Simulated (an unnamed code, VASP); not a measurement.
## SiO2 in VASP and in the unnamed code

The input INCAR:

```
  PREC = Accurate
  ENCUT = 520
  EDIFF = 1E-6
  ISMEAR = 0
  SIGMA = 0.02
  LREAL = False
  LASPH = True
  NELM = 60
  ALGO = Normal
  ISIF = 2
  LWAVE = False
  LCHARG = False
  GGA = PE
  NBANDS = 25
```

The input KPOINTS:

```
Automatic mesh
0
Gamma
  4 4 4
```

POSCAR

```
SiO2
1.0
   -2.3885848797      2.4146137571      3.7697606263
    2.3704856368     -2.3478870885      3.7159729780
    2.4211115729      2.3804137817     -3.7274496093
Si O
2 4
Direct
   -0.0307515946     -0.0022305666     -0.0007496808
    0.7266070421      0.2897720004      0.5390523173
    0.9500067252      0.6383290985      0.8484468233
    0.3664321211      0.2330867362      0.3625046623
    0.7375185214      0.1218099156      0.1393711296
    0.8822663358      0.0196771364      0.6449320950
```

Input for the unnamed code:

```yaml
crystal:
  lattice:
    - [-2.3885848797, 2.4146137571, 3.7697606263]
    - [2.3704856368, -2.3478870885, 3.715972978]
    - [2.4211115729, 2.3804137817, -3.7274496093]
  atoms:
    - { symbol: Si, position: [-0.0307515946, -0.0022305666, -0.0007496808] }
    - { symbol: Si, position: [0.7266070421, 0.2897720004, 0.5390523173] }
    - { symbol: O, position: [0.9500067252, 0.6383290985, 0.8484468233] }
    - { symbol: O, position: [0.3664321211, 0.2330867362, 0.3625046623] }
    - { symbol: O, position: [0.7375185214, 0.1218099156, 0.1393711296] }
    - { symbol: O, position: [0.8822663358, 0.0196771364, 0.644932095] }
basis:
  ecutwfc: 420
kpoints:
  mp_grid: { grid: [4, 4, 4] }
hamiltonian:
  xc: pbe
scf:
  occupations: { method: gaussian, width: 0.02 }
output:
  forces: true
  stress: true
  eigenvalues: true
```

Change from the starting cell: kmesh displaced: [4, 4, 4] Gamma-centred.

Alike in both runs: task single point; functional PBE; k mesh 4 × 4 × 4; occupations gaussian, width 0.02 eV; no spin polarisation.

|  | VASP | unnamed code |
| --- | --- | --- |
| version | VASP 6.6.1 | unnamed code |
| potentials or method | VASP PAW PBE potentials, release 64 (Si, O), cutoff 520 eV | scalar-relativistic, plane waves, PAW |
| valence electrons in the cell | 32 | 32 |

```tsv
	VASP	unnamed code	unnamed code less VASP
gap on the k mesh at the Fermi level (eV)	5.65	5.65	-0.002
least direct gap on the mesh (eV)	5.65	5.65	-0.002
pressure (GPa)	11.6	11.5	-0.07
traceless stress, the component that is largest in VASP (GPa)	12.66	12.71	+0.041
rms of the force components (eV/Å)	2.919	2.909	-0.0095
```

Atom by atom the forces differ by 0.031 eV/Å (rms over components).

The k mesh is coarse, so the values compare programs but aren't converged.

Time and hardware:

|  | VASP | unnamed code |
| --- | --- | --- |
| wall time | not given | 7 s |
| run on | 1 core | 1 thread |
| processor | Intel Xeon 8259CL | Arm Neoverse V2 |
| launch command | `mpirun -np 1 vasp_std > vasp.out` | `dft run input.yaml --threads 1 --pin off --max-ram 2560MiB --backend cpu --events-out ev --progress --plain --runs-dir out` |

Each time is that of a single run on a host shared with other jobs, which can slow it. A time includes anything else that the run computed. The unnamed code was a development build. These times show the scale of the cost.
